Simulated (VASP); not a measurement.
Write the native input for VASP 6.6.1 that does the following.

- Task: single point
- Functional: LDA
- Potentials or basis: VASP PAW LDA potentials, release 64 (V_sv, Ru_pv)
- Cutoff: 500 eV
- k mesh: 9 × 9 × 9
- Occupations: fermi-dirac, width 0.05 eV
- Spin: collinear spin, zero start
- Starting moments: [0.0, 0.0] μB
- Dipole correction: no
- Further INCAR settings: ALGO = Normal; EDIFF = 1e-06; NBANDS = 24

The structure of VRu lies in POSCAR:

```
VRu
1.0
    2.9900000000      0.0000000000      0.0000000000
    0.0000000000      2.9900000000      0.0000000000
    0.0000000000      0.0000000000      2.9900000000
V Ru
1 1
Direct
    0.5000000000      0.5000000000      0.5000000000
    0.0000000000      0.0000000000      0.0000000000
```

These files were run (other wordings do the same):

INCAR

```
SYSTEM = VRu
ALGO = Normal ; EDIFF = 1E-6
ENCUT = 500 ; GGA = CA
GGA_COMPAT = .False. ; ISIF = 2
ISMEAR = -1 ; ISPIN = 2
LASPH = .True. ; LCHARG = .False.
LMAXMIX = 4 ; LORBIT = 11
LREAL = .False. ; LWAVE = .False.
MAGMOM = 0 0 ; NBANDS = 24
NELM = 200 ; PREC = Accurate
SIGMA = 0.05
```

KPOINTS

```
k-points
0
Gamma
  9 9 9
  0 0 0
```

Potentials or basis: VASP PAW LDA potentials, release 64 (V_sv, Ru_pv).

Run with:

```console
$ cat potpaw_LDA.64/V_sv/POTCAR potpaw_LDA.64/Ru_pv/POTCAR > POTCAR
$ mpirun -np 1 vasp_std > vasp.out
```

Results of the run:

The pressure is -10.4 GPa and the net moment is 0.00 μB per cell. The valence electrons inside the program's atomic spheres are V 11.63; Ru 12.73.

Caveat: the cell stands under tension; an empty level that is flat over the whole mesh can mark a ghost state of the potentials, or a narrow d or f band; no moment was typed at the start, so none could form.

Wall time 31 s on 1 thread of Intel Xeon 8481C, with other jobs on the host, peak memory 0.16 GiB.
